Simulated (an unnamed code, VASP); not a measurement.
# Cd2SeS in VASP and in the unnamed code

The input INCAR:

```
PREC = Accurate ; ENCUT = 500
EDIFF = 1E-6 ; ISMEAR = 0
SIGMA = 0.01 ; LREAL = False
LASPH = True ; NELM = 120
ALGO = Normal ; ISIF = 2
LWAVE = False ; LCHARG = True
GGA = PE ; LELF = True
LVHAR = True ; ISYM = 0
NBANDS = 26 ; GGA_COMPAT = False
```

Contents of KPOINTS:

```
Automatic mesh
0
Gamma
  4 4 4
```

File POSCAR:

```
Cd2SeS
1.0
    4.2477477857      0.0000000000      0.0000000000
    0.0000000000      4.2477477857      0.0000000000
    0.0000000000      0.0000000000      6.0010676450
S Cd Se
1 2 1
Direct
    0.0000000000      0.0000000000      0.0000000000
    0.0000000000      0.5000000000      0.7619663871
    0.5000000000      0.0000000000      0.2380336129
    0.5000000000      0.5000000000      0.5000000000
```

Input for the unnamed code:

```yaml
crystal:
  lattice:
    - [4.2477477857, 0.0, 0.0]
    - [0.0, 4.2477477857, 0.0]
    - [0.0, 0.0, 6.001067645]
  atoms:
    - { symbol: S, position: [0.0, 0.0, 0.0] }
    - { symbol: Cd, position: [0.0, 0.5, 0.7619663871] }
    - { symbol: Se, position: [0.5, 0.5, 0.5] }
    - { symbol: Cd, position: [0.5, 0.0, 0.2380336129] }
  symmetry: { detect: false }
kpoints:
  mp_grid: { grid: [4, 4, 4] }
hamiltonian:
  xc: pbe
scf:
  occupations: { method: fixed }
  n_extra_bands: 5
output:
  forces: true
  stress: true
  eigenvalues: true
```

Alike in both runs: task single point; functional PBE; k mesh 4 × 4 × 4; no spin polarisation.

|  | VASP | unnamed code |
| --- | --- | --- |
| version | VASP 6.6.1 | unnamed code |
| potentials or method | VASP PAW PBE potentials, release 64 (S, Cd, Se) | plane waves |
| plane-wave cutoff (eV) | 500 | 420 |
| occupations | gaussian, width 0.01 eV | fixed |
| valence electrons in the cell | 36 | 62 |

|  | VASP | unnamed code | unnamed code less VASP |
| --- | --- | --- | --- |
| gap on the k mesh at the Fermi level (eV) | 0.76 | 0.76 | 0.000 |
| pressure (GPa) | 1.8 | 1.5 | -0.31 |
| rms of the force components (eV/Å) | 0.005 | 0.005 | +0.0001 |

VASP's potentials hold 36 valence electrons a cell and the unnamed code's 62, so a difference there can come from the potentials and not from the codes.

Run times:

- unnamed code: 6 s of wall time on 4 threads of an Arm Neoverse N1, started by `dft run input.yaml --threads 4 --pin off --max-ram 3686MiB --backend cpu --events-out ev --progress --plain --runs-dir out`.

Each run was timed once on a shared host, so it is rough. A time includes anything else that the run computed. The unnamed code was a development build.
